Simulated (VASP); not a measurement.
Set up this calculation in VASP 6.6.1, as the native input.

```yaml
Task: single point
Functional: PBE
Dispersion: D3(BJ)
Potentials_or_basis: VASP PAW PBE potentials, release 64 (Ga_d, P)
Cutoff: 400 eV
k_mesh: 9 × 9 × 1
Occupations: gaussian, width 0.05 eV
Spin: no spin polarisation
Dipole_correction: yes
Further_INCAR_settings: ALGO = Normal; EDIFF = 1e-06; NBANDS = 26; NELMDL = -8
```

The structure of GaP lies in POSCAR:

```
GaP
1.0
    3.8810980839      0.0000000000      0.0000000000
   -1.9405490420      3.3611295353      0.0000000000
    0.0000000000      0.0000000000     18.2908070583
Ga P
2 2
Direct
    0.3333333333      0.6666666667      0.2676428390
    0.6666666667      0.3333333333      0.5013888687
    0.6666666667      0.3333333333      0.2460252293
    1.0000000000      0.0000000000      0.4797712589
```

This cell differs from its parent crystal: layers slid over each other.

These files were run (other wordings do the same):

INCAR

```
SYSTEM = GaP
  PREC = Accurate
  ENCUT = 400
  EDIFF = 1E-6
  ISMEAR = 0
  SIGMA = 0.05
  LREAL = .FALSE.
  LASPH = .TRUE.
  NELM = 120
  ALGO = Normal
  ISIF = 2
  LWAVE = .FALSE.
  LCHARG = .FALSE.
  LDIPOL = .TRUE.
  IDIPOL = 3
  DIPOL = 0.5 0.5 0.374
  GGA = PE
  IVDW = 12
  NBANDS = 26
  GGA_COMPAT = .FALSE.
  NELMDL = -8
```

KPOINTS

```
regular mesh
0
G
  9 9 1
  0 0 0
```

Potentials or basis: VASP PAW PBE potentials, release 64 (Ga_d, P).

Run with:

```bash
$ cat potpaw_PBE.64/Ga_d/POTCAR potpaw_PBE.64/P/POTCAR > POTCAR
$ mpirun -np 1 vasp_std > vasp.out
```

Results of the run:

```yaml
Largest_force: 0.086 eV/Å
Band_gap_on_the_k_mesh: 1.17 eV (least direct gap 1.55 eV)
Dispersion_energy_per_atom: -0.171 eV
```

Caveat: the cell differs from its parent crystal (layers slid over each other).

Wall time 55 s on 1 thread of Intel(R) Xeon(R) 6975P-C (Granite Rapids) (shared host), peak memory 0.29 GiB.
